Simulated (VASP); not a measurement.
A run of VASP 6.6.1 is set up as follows.

INCAR

```
PREC = Accurate
ENCUT = 400
EDIFF = 1E-6
ISMEAR = 0
SIGMA = 0.05
LREAL = F
LASPH = T
NELM = 120
ALGO = Normal
ISIF = 2
LWAVE = F
LCHARG = F
LDIPOL = T
IDIPOL = 3
DIPOL = 0.5 0.5 0.366
GGA = PE
IVDW = 12
NBANDS = 26
GGA_COMPAT = F
NELMDL = -8
```

Contents of KPOINTS:

```
Automatic mesh
0
Gamma
  6 6 1
```

The input POSCAR:

```
InAs
1.0
    4.3353559979      0.0000000000      0.0000000000
   -2.1676779990      3.7545284287      0.0000000000
    0.0000000000      0.0000000000     18.8390615430
In As
2 2
Direct
    0.3333333333      0.6666666667      0.2744048986
    0.1111111111      0.8888888889      0.4925437247
    0.6666666667      0.3333333333      0.2388654015
    0.4444444444      0.5555555556      0.4570042277
```

Potentials or basis: VASP PAW PBE potentials, release 64 (In_d, As).

Run with:

```bash
$ cat potpaw_PBE.64/In_d/POTCAR potpaw_PBE.64/As/POTCAR > POTCAR
$ mpirun -np 1 vasp_std > vasp.out
```

Problem. Estimate the band gap on the k mesh.

Solution. 0.08 eV.

Problem. What does it give for the largest force?

Solution. 0.338 eV/Å.

Problem. Predict the dispersion energy per atom.

Solution. -0.192 eV.

Forces in eV/Å, atoms in the order of the input:
```
In   0.032 -0.018  0.336
In   0.052 -0.030 -0.012
As   0.079 -0.046 -0.061
As  -0.163  0.094 -0.263
```

Caveat: semilocal functionals underestimate gaps, and a narrow one can read as zero; spin-orbit coupling is left out, which moves the levels of the heavy elements.

The PBE+D3(BJ) single point behind this (4 atoms in its input) took 2.3 min (wall time) on one MPI rank of Intel Xeon 8481C. The host was shared with other jobs, which can slow a run.
